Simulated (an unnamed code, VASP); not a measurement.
Two plane-wave programs on HfN

INCAR

```
SYSTEM = HfN
ALGO     = Normal         ! electronic algorithm
EDIFF    = 1E-6           ! SCF threshold, eV
ENCUT    = 520            ! plane-wave cutoff, eV
ISIF     = 2              ! what is computed and relaxed
ISMEAR   = 1              ! smearing method
LASPH    = .True.         ! aspherical terms in the spheres
LCHARG   = .False.        ! write CHGCAR
LREAL    = .False.        ! projectors in reciprocal space
LWAVE    = .False.        ! write WAVECAR
NBANDS   = 23             ! bands
NELM     = 60             ! most SCF steps
PREC     = Accurate       ! precision mode
SIGMA    = 0.1            ! smearing width, eV
```

KPOINTS

```
k-points
0
Gamma
  8 8 4
  0 0 0
```

The input POSCAR:

```
HfN
1.0
    3.0480058484      0.0000000000      0.0000000000
   -1.5239980612      2.6396449779      0.0000000000
    0.0000000000      0.0000000000      5.2682899762
Hf N
2 2
Direct
    0.6666666667      0.3333333333      0.7500000000
    0.3333333333      0.6666666667      0.2500000000
    0.0000000000      0.0000000000      0.0000000000
    0.0000000000      0.0000000000      0.5000000000
```

Input for the unnamed code:

```yaml
crystal:
  lattice:
    - [3.048005848375535, 0.0, 0.0]
    - [-1.5239980612436366, 2.639644977911024, 0.0]
    - [0.0, 0.0, 5.268289976197512]
  atoms:
    - { symbol: Hf, position: [0.6666666666666666, 0.3333333333333333, 0.75] }
    - { symbol: Hf, position: [0.3333333333333333, 0.6666666666666666, 0.25] }
    - { symbol: "N", position: [0.0, 0.0, 0.0] }
    - { symbol: "N", position: [0.0, 0.0, 0.5] }
basis:
  ecutwfc: 557.833418042754
kpoints:
  mp_grid:
    grid: [8, 8, 4]
hamiltonian:
  xc: lda
  pseudopotentials:
    kind: paw
scf:
  convergence:
    dr2_threshold: 1.0e-09
  occupations:
    method: cold
    width: 0.1
output:
  stress: true
```

Alike in both runs: task single point; functional LDA; k mesh 8 × 8 × 4; no spin polarisation.

|  | VASP | unnamed code |
| --- | --- | --- |
| version | VASP 6.6.1 | unnamed code |
| potentials or method | VASP PAW LDA potentials, release 64 (Hf_pv, N), cutoff 520 eV | plane waves, PAW |
| occupations | methfessel-paxton of order 1, width 0.1 eV | cold, width 0.1 eV |
| valence electrons in the cell | 30 | 62 |

The unnamed code gave:

* pressure (GPa): 17.0
* traceless stress, the component that is largest in VASP (GPa): 0.70

**Question.** Estimate VASP's values.

**Answer.** Pressure (GPa): 16.0; traceless stress, the component that is largest in VASP (GPa): 0.72.

LDA's correlation is that of Perdew and Zunger in VASP and of Perdew and Wang (1992) in the unnamed code. VASP's potentials hold 30 valence electrons a cell and the unnamed code's 62, so a difference there can come from the potentials and not from the codes. The unnamed code's warnings: stress scf threshold loose, structure snapped to symmetry.

Neither program's run includes spin-orbit coupling.
